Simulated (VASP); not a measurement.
# BiTe (Fm-3m) in VASP: notebook

Aim: see how the results for BiTe move with the level of theory and the settings. Levels: PBE+D3(BJ), BLYP+D3(BJ). Tasks: single point.

Everything below comes from runs of VASP 6.6.1. Logs are shortened: lines on timing, memory, paths and dates and some standing lists are left out, and cuts for length are marked.

## Step 1: The cell of the first run

Symmetry: Fm-3m, No. 225, cubic system. The conventional cell has a = 6.452 Å, b = 6.452 Å, c = 6.452 Å, α = 90.00°, β = 90.00°, γ = 90.00°. Bi (site symmetry m-3m) has 6 Te at 3.23 Å within 4.2 Å. Te (site symmetry m-3m) has 6 Bi at 3.23 Å within 4.2 Å.

## Step 2: Single point, PBE+D3(BJ) (33.58 Å³/atom)

Contents of INCAR:

```
  PREC = Accurate
  ENCUT = 500
  EDIFF = 1E-6
  ISMEAR = 0
  SIGMA = 0.05
  LREAL = False
  LASPH = True
  NELM = 120
  ALGO = Normal
  ISIF = 2
  LWAVE = False
  LCHARG = False
  GGA = PE
  IVDW = 12
  NBANDS = 18
  GGA_COMPAT = False
```

Contents of KPOINTS:

```
Automatic mesh
0
Gamma
  6 6 6
```

Contents of POSCAR:

```
BiTe
1.0
    0.0000000000      3.2261320976      3.2261320976
    3.2261320976      0.0000000000      3.2261320976
    3.2261320976      3.2261320976      0.0000000000
Bi Te
1 1
Direct
    0.5000000000      0.5000000000      0.5000000000
    0.0000000000      0.0000000000      0.0000000000
```

Potentials or basis: VASP PAW PBE potentials, release 64 (Bi_d, Te).

Run with:

```console
cat potpaw_PBE.64/Bi_d/POTCAR potpaw_PBE.64/Te/POTCAR > POTCAR
mpirun -np 1 vasp_std > vasp.out
```

OUTCAR:

```text
PREC = Accurate
   ENCUT = 500
   EDIFF = 1E-6
   ISMEAR = 0
   LREAL = False
   LASPH = True
   NELM = 120
   ISIF = 2
   GGA = PE
   IVDW = 12
 IVDW          = 12

 ion  position               nearest neighbor table
   1  0.500  0.500  0.500-   2 3.23   2 3.23   2 3.23   2 3.23   2 3.23   2 3.23
   2  0.000  0.000  0.000-   1 3.23   1 3.23   1 3.23   1 3.23   1 3.23   1 3.23

  LATTYP: Found a face centered cubic cell.
 ALAT       =     6.4522641952

  Lattice vectors:

 A1 = (   0.0000000000,   3.2261320976,   3.2261320976)
 A2 = (   3.2261320976,   0.0000000000,   3.2261320976)
 A3 = (   3.2261320976,   3.2261320976,   0.0000000000)

Analysis of symmetry for initial positions (statically):
=====================================================================
 Subroutine PRICEL returns:
 Original cell was already a primitive cell.

 Routine SETGRP: Setting up the symmetry group for a
 face centered cubic supercell.

 Subroutine GETGRP returns: Found 48 space group operations
 (whereof 48 operations were pure point group operations)
 out of a pool of 48 trial point group operations.

The static configuration has the point symmetry O_h .

Analysis of symmetry for dynamics (positions and initial velocities):
=====================================================================
 Subroutine PRICEL returns:
 Original cell was already a primitive cell.

 Routine SETGRP: Setting up the symmetry group for a
 face centered cubic supercell.

 Subroutine GETGRP returns: Found 48 space group operations
 (whereof 48 operations were pure point group operations)
 out of a pool of 48 trial point group operations.

The dynamic configuration has the point symmetry O_h .

 Subroutine INISYM returns: Found 48 space group operations
 (whereof 48 operations are pure point group operations),
 and found     1 'primitive' translations

----------------------------------------------------------------------------------------

                                     Primitive cell

  volume of cell :      67.1547

  direct lattice vectors                    reciprocal lattice vectors
     0.000000000  3.226132098  3.226132098    -0.154984354  0.154984354  0.154984354
     3.226132098  0.000000000  3.226132098     0.154984354 -0.154984354  0.154984354
     3.226132098  3.226132098  0.000000000     0.154984354  0.154984354 -0.154984354

  length of vectors
     4.562439766  4.562439766  4.562439766     0.268440776  0.268440776  0.268440776
[... 70 lines left out ...]
   ENCUT  =  500.0 eV  36.75 Ry    6.06 a.u.   8.32  8.32  8.32*2*pi/ulx,y,z
   NELM   =    120;   NELMIN=  2; NELMDL= -5     # of ELM steps
   EDIFF  = 0.1E-05   stopping-criterion for ELM
   LREAL  =      F    real-space projection
   EDIFFG = 0.1E-04   stopping-criterion for IOM
   NSW    =      0    number of steps for IOM
   IBRION =     -1    ionic relax: 0-MD 1-quasi-New 2-CG
   NFREE  =      0    steps in history (QN), initial steepest desc. (CG)
   ISIF   =      2    stress and relaxation
   ISYM   =      2    0-nonsym 1-usesym 2-fastsym
   POTIM  = 0.5000    time-step for ionic-motion
   TEBEG  =    0.0;   TEEND  =   0.0 temperature during run
   PSTRESS=    0.0 pullay stress
   NELECT =      21.0000    total number of electrons
   NUPDOWN=      -1.0000    fix difference up-down
   EMIN   =  10.00;   EMAX   =-10.00  energy-range for DOS
   EFERMI =   0.00;   METHOD = LEGACY
   ISMEAR =     0;   SIGMA  =   0.05  broadening in eV -4-tet -1-fermi 0-gaus
   EFERMI_NEDOS =   21; number of points for ismear=-14 and -15
   IALGO  =     38    algorithm
   IMIX   =      4    mixing-type and parameters
     AMIX     =   0.40;   BMIX     =  1.00
     AMIX_MAG =   1.60;   BMIX_MAG =  1.00
  volume/ion in A,a.u.               =      33.58       226.59
  Fermi-wavevector in a.u.,A,eV,Ry     =   1.111192  2.099848 16.799763  1.234748
  Thomas-Fermi vector in A             =   2.247752
   LORBIT       =      0    0 simple, 1 ext, 2 COOP (PROOUT), +10 PAW based schemes
   GGA     = PE    functional components
   LHFCALC =     F    Hartree Fock is set to
   AEXX    =    0.0000 exact exchange contribution
   IVDW    =    12    specifies the selected vdW correction
   LEPSILON=     F    determine dielectric tensor
   LRPA    =     F    only Hartree local field effects (RPA)
 non-spin polarized calculation
 Gauss-broadening in eV      SIGMA  =   0.05
  energy-cutoff  :      500.00
  volume of cell :       67.15
 maximum number of plane-waves:      1724
 NGX is ok and might be reduce to    36

 number of electron      21.0000002 magnetization

 Free energy of the ion-electron system (eV)
  ---------------------------------------------------
  ext. energy  EPLUGINS =         0.00000000
  ---------------------------------------------------
  free energy    TOTEN  =        -7.15801691 eV

  energy without entropy =       -7.15358044  energy(sigma->0) =       -7.15579868

 E-fermi :   6.6218     XC(G=0):  -9.4705

 val. band max:        6.6165245397   @ k =   0.3333   0.0000   0.0000
 cond. band min:       6.6311063176   @ k =  -0.1667   0.1667   0.0000
 fundamental gap:      0.0145817780
 Fermi energy:         6.6218127754

 k-point     1 :       0.0000    0.0000    0.0000
  band No.  band energies     occupation
      1     -16.4010      2.00000
      2     -16.4010      2.00000
      3     -16.3975      2.00000
      4     -16.3975      2.00000
      5     -16.3975      2.00000
      6      -6.8272      2.00000
[... 313 lines left out ...]
      5     -16.3867      2.00000
      6      -4.7326      2.00000
[... 10 lines left out ...]
     17      16.9003      0.00000
     18      17.2047      0.00000

------------------------ aborting loop because EDIFF is reached ----------------------------------------

 Edisp (eV)   -0.91094

 E8    (eV) :    -0.4358

  FORCE on cell =-STRESS in cart. coord.  units (eV):
  Direction    XX          YY          ZZ          XY          YZ          ZX
  --------------------------------------------------------------------------------------
  -------------------------------------------------------------------------------------
  Total      -0.38300    -0.38300    -0.38300     0.00000     0.00000    -0.00000
  in kB      -9.13755    -9.13755    -9.13755     0.00000     0.00000    -0.00000
  external pressure =       -9.14 kB  Pullay stress =        0.00 kB

 VOLUME and BASIS-vectors are now :
 -----------------------------------------------------------------------------
  energy-cutoff  :      500.00
  volume of cell :       67.15
      direct lattice vectors                 reciprocal lattice vectors
     0.000000000  3.226132098  3.226132098    -0.154984354  0.154984354  0.154984354
     3.226132098  0.000000000  3.226132098     0.154984354 -0.154984354  0.154984354
     3.226132098  3.226132098  0.000000000     0.154984354  0.154984354 -0.154984354

 POSITION                                       TOTAL-FORCE (eV/Angst)
 -----------------------------------------------------------------------------------
      3.22613      3.22613      3.22613        -0.000000      0.000000     -0.000000
      0.00000      0.00000      0.00000         0.000000      0.000000      0.000000
 -----------------------------------------------------------------------------------
    total drift:                                0.000000      0.000000      0.000000

  FREE ENERGIE OF THE ION-ELECTRON SYSTEM (eV)
  ---------------------------------------------------
  free  energy   TOTEN  =        -8.0689541517 eV

  energy  without entropy=       -8.0645176746  energy(sigma->0) =       -8.06673591
```

OSZICAR:

```text
N       E                     dE             d eps       ncg     rms          rms(c)
DAV:   1     0.157316475090E+03    0.15732E+03   -0.97941E+03   576   0.111E+03
DAV:   2     0.449006587798E+01   -0.15283E+03   -0.14895E+03   622   0.300E+02
DAV:   3    -0.688264070201E+01   -0.11373E+02   -0.11310E+02   728   0.872E+01
DAV:   4    -0.717093508988E+01   -0.28829E+00   -0.28812E+00   706   0.154E+01
DAV:   5    -0.718185807227E+01   -0.10923E-01   -0.10923E-01   768   0.276E+00    0.682E+00
DAV:   6    -0.715359850052E+01    0.28260E-01   -0.95325E-02   786   0.188E+00    0.410E+00
DAV:   7    -0.715805073951E+01   -0.44522E-02   -0.25670E-02   650   0.805E-01    0.520E-01
DAV:   8    -0.715786254127E+01    0.18820E-03   -0.41806E-03   714   0.432E-01    0.157E-01
DAV:   9    -0.715801456833E+01   -0.15203E-03   -0.41745E-04   658   0.125E-01    0.672E-02
DAV:  10    -0.715801506235E+01   -0.49402E-06   -0.20600E-05   772   0.262E-02    0.337E-02
DAV:  11    -0.715801743501E+01   -0.23727E-05   -0.22609E-05   622   0.339E-02    0.869E-03
DAV:  12    -0.715801691488E+01    0.52012E-06   -0.39713E-06   606   0.163E-02
   1 F= -.80689542E+01 E0= -.80667359E+01  d E =-.443648E-02
```

Wall time 15 s (1 thread of Intel Xeon 8481C, shared host); peak memory 0.21 GiB.

Results:

| Item | Value |
| --- | --- |
| Free energy | -8.0690 eV |
| Pressure | -0.9 GPa |
| Band gap on the k mesh | zero (an odd number of electrons rules out a gap without spin polarisation) |
| Dispersion energy per atom | -0.455 eV |

Levels at points of the mesh, in eV from the Fermi level:
```tsv
k point	band 8	band 9	band 10	band 11	band 12	band 13
(0.00, 0.00, 0.00)	-2.44	-2.44	-2.44	2.30	2.30	2.30
(0.50, 0.00, 0.00)	-1.80	-1.80	-1.46	-0.69	-0.50	-0.50
(0.50, 0.50, 0.00)	-5.58	-3.92	-3.92	2.34	3.76	3.76
```

Caveat: spin-orbit coupling is left out, which moves the levels of the heavy elements; an odd number of electrons without spin polarisation forces a metal; a magnetic or distorted state may lie lower.

## Step 3: Single point, BLYP+D3(BJ) (33.67 Å³/atom)

This run uses another cell than the first one, of 33.67 Å³/atom.

Contents of INCAR:

```
PREC = Accurate
ENCUT = 500
EDIFF = 1E-6
ISMEAR = 0
SIGMA = 0.05
LREAL = False
LASPH = True
NELM = 120
ALGO = Normal
ISIF = 2
LWAVE = False
LCHARG = True
GGA = B5
ALDAX = 1.0
AGGAX = 1.0
AGGAC = 1.0
ALDAC = 0.0
IVDW = 12
VDW_S6 = 1.0
VDW_S8 = 2.6996
VDW_A1 = 0.4298
VDW_A2 = 4.2359
LELF = True
LVHAR = True
NBANDS = 18
GGA_COMPAT = False
```

Contents of KPOINTS:

```
regular mesh
0
Gamma
  6 6 6
```

Contents of POSCAR:

```
BiTe
1.0
    0.0000000000      3.2291014154      3.2291014154
    3.2291014154      0.0000000000      3.2291014154
    3.2291014154      3.2291014154      0.0000000000
Bi Te
1 1
Direct
    0.5000000000      0.5000000000      0.5000000000
    0.0000000000      0.0000000000      0.0000000000
```

Potentials or basis: VASP PAW PBE potentials, release 64 (Bi_d, Te).

Run with:

```console
cat potpaw_PBE.64/Bi_d/POTCAR potpaw_PBE.64/Te/POTCAR > POTCAR
mpirun -np 1 vasp_std > vasp.out
```

OUTCAR:

```text
PREC = Accurate
   ENCUT = 500
   EDIFF = 1E-6
   ISMEAR = 0
   LREAL = False
   LASPH = True
   NELM = 120
   ISIF = 2
   GGA = B5
   IVDW = 12
 IVDW          = 12

 ion  position               nearest neighbor table
   1  0.500  0.500  0.500-   2 3.23   2 3.23   2 3.23   2 3.23   2 3.23   2 3.23
   2  0.000  0.000  0.000-   1 3.23   1 3.23   1 3.23   1 3.23   1 3.23   1 3.23

  LATTYP: Found a face centered cubic cell.
 ALAT       =     6.4582028308

  Lattice vectors:

 A1 = (   0.0000000000,   3.2291014154,   3.2291014154)
 A2 = (   3.2291014154,   0.0000000000,   3.2291014154)
 A3 = (   3.2291014154,   3.2291014154,   0.0000000000)

Analysis of symmetry for initial positions (statically):
=====================================================================
 Subroutine PRICEL returns:
 Original cell was already a primitive cell.

 Routine SETGRP: Setting up the symmetry group for a
 face centered cubic supercell.

 Subroutine GETGRP returns: Found 48 space group operations
 (whereof 48 operations were pure point group operations)
 out of a pool of 48 trial point group operations.

The static configuration has the point symmetry O_h .

Analysis of symmetry for dynamics (positions and initial velocities):
=====================================================================
 Subroutine PRICEL returns:
 Original cell was already a primitive cell.

 Routine SETGRP: Setting up the symmetry group for a
 face centered cubic supercell.

 Subroutine GETGRP returns: Found 48 space group operations
 (whereof 48 operations were pure point group operations)
 out of a pool of 48 trial point group operations.

The dynamic configuration has the point symmetry O_h .

 Subroutine INISYM returns: Found 48 space group operations
 (whereof 48 operations are pure point group operations),
 and found     1 'primitive' translations

----------------------------------------------------------------------------------------
[... 101 lines left out ...]
   IALGO  =     38    algorithm
   IMIX   =      4    mixing-type and parameters
     AMIX     =   0.40;   BMIX     =  1.00
     AMIX_MAG =   1.60;   BMIX_MAG =  1.00
  volume/ion in A,a.u.               =      33.67       227.22
  Fermi-wavevector in a.u.,A,eV,Ry     =   1.110170  2.097918 16.768881  1.232478
  Thomas-Fermi vector in A             =   2.246719
   LORBIT       =      0    0 simple, 1 ext, 2 COOP (PROOUT), +10 PAW based schemes
   GGA     = B5    functional components
   LHFCALC =     F    Hartree Fock is set to
   AEXX    =    0.0000 exact exchange contribution
   IVDW    =    12    specifies the selected vdW correction
   LEPSILON=     F    determine dielectric tensor
   LRPA    =     F    only Hartree local field effects (RPA)
 non-spin polarized calculation
 Gauss-broadening in eV      SIGMA  =   0.05
  energy-cutoff  :      500.00
  volume of cell :       67.34
 maximum number of plane-waves:      1724
 NGX is ok and might be reduce to    36

 number of electron      21.0000002 magnetization

 Free energy of the ion-electron system (eV)
  ---------------------------------------------------
  ext. energy  EPLUGINS =         0.00000000
  ---------------------------------------------------
  free energy    TOTEN  =        -5.80154215 eV

  energy without entropy =       -5.79807609  energy(sigma->0) =       -5.79980912

 E-fermi :   7.0720     XC(G=0):  -8.8237

 val. band max:        7.0595702794   @ k =  -0.1667   0.1667   0.0000
 cond. band min:       7.1167959174   @ k =   0.3333   0.0000   0.0000
 fundamental gap:      0.0572256381
 Fermi energy:         7.0719917622

 k-point     1 :       0.0000    0.0000    0.0000
  band No.  band energies     occupation
      1     -15.8910      2.00000
      2     -15.8910      2.00000
      3     -15.8826      2.00000
      4     -15.8826      2.00000
      5     -15.8826      2.00000
      6      -6.3890      2.00000
[... 313 lines left out ...]
      5     -15.8719      2.00000
      6      -4.3340      2.00000
[... 10 lines left out ...]
     17      17.4774      0.00000
     18      17.9164      0.00000

------------------------ aborting loop because EDIFF is reached ----------------------------------------

 Edisp (eV)   -2.15828

 E8    (eV) :    -1.6542

  FORCE on cell =-STRESS in cart. coord.  units (eV):
  Direction    XX          YY          ZZ          XY          YZ          ZX
  --------------------------------------------------------------------------------------
  -------------------------------------------------------------------------------------
  Total      -0.17703    -0.17703    -0.17703     0.00000     0.00000    -0.00000
  in kB      -4.21201    -4.21201    -4.21201     0.00000     0.00000    -0.00000
  external pressure =       -4.21 kB  Pullay stress =        0.00 kB

 VOLUME and BASIS-vectors are now :
 -----------------------------------------------------------------------------
  energy-cutoff  :      500.00
  volume of cell :       67.34
      direct lattice vectors                 reciprocal lattice vectors
     0.000000000  3.229101415  3.229101415    -0.154841839  0.154841839  0.154841839
     3.229101415  0.000000000  3.229101415     0.154841839 -0.154841839  0.154841839
     3.229101415  3.229101415  0.000000000     0.154841839  0.154841839 -0.154841839

 POSITION                                       TOTAL-FORCE (eV/Angst)
 -----------------------------------------------------------------------------------
      3.22910      3.22910      3.22910        -0.000000     -0.000000     -0.000000
      0.00000      0.00000      0.00000         0.000000      0.000000      0.000000
 -----------------------------------------------------------------------------------
    total drift:                                0.000000      0.000000      0.000000

  FREE ENERGIE OF THE ION-ELECTRON SYSTEM (eV)
  ---------------------------------------------------
  free  energy   TOTEN  =        -7.9598207313 eV

  energy  without entropy=       -7.9563546622  energy(sigma->0) =       -7.95808770
```

Run time: 28 s. Hardware: 1 thread of Intel Xeon 8481C, shared host; peak memory 0.21 GiB.

What came out:

* Free energy: -7.9598 eV
* Pressure: -0.4 GPa
* Band gap on the k mesh: zero (an odd number of electrons rules out a gap without spin polarisation)
* Dispersion energy per atom: -1.079 eV

Caveat: the dispersion term is far too large for a dense solid, which distorts pressure and volume; the PAW data sets were made with another functional, which shifts forces and pressure a little; spin-orbit coupling is left out, which moves the levels of the heavy elements; an odd number of electrons without spin polarisation forces a metal; a magnetic or distorted state may lie lower.

The gap in the log of VASP goes by the Fermi energy; the results here count the filled bands.